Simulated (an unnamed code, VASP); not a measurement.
**BiIr in VASP and in the unnamed code**

```xyz
2
Lattice="0.0000 2.4317 2.4317 2.4317 0.0000 2.4317 2.4317 2.4317 0.0000" Properties=species:S:1:pos:R:3 pbc="T T T"
Ir    0.0000    0.0000    0.0000
Bi    1.2158    1.2158    1.2158
```

Alike in both runs: task single point; functional PBEsol; k mesh 12 × 12 × 12; occupations fermi-dirac, width 0.1 eV; no spin polarisation.

|  | VASP | unnamed code |
| --- | --- | --- |
| version | VASP 6.6.1 | unnamed code |
| potentials or method | VASP PAW PBE potentials, release 64 (Ir, Bi_d), cutoff 500 eV | all-electron PAW with datasets made for the crystal, scalar-relativistic |

```csv
,VASP,unnamed code,unnamed code less VASP
pressure (GPa),303.5,305.4,+1.93
```

VASP's potentials were made for PBE, not for PBEsol. Both programs put the cell under a high pressure, so it lies far from rest at this level. The unnamed code ran all-electron here, and VASP with PAW potentials.

Spin-orbit coupling is off throughout.

Cost of the runs:

|  | VASP | unnamed code |
| --- | --- | --- |
| wall time | not given | 44 s |
| run on | 1 core | 1 thread |
| processor | Intel Xeon 8481C | Arm Neoverse V2 |
| launch command | `mpirun -np 1 vasp_std > vasp.out` | `dft run input.yaml --threads 1 --pin off --max-ram 2048MiB --backend cpu --events-out ev --progress --plain --runs-dir out` |

Each run was timed once on a shared host, so it is rough. A time includes anything else that the run computed. The unnamed code was a development build. These times show the scale of the cost.
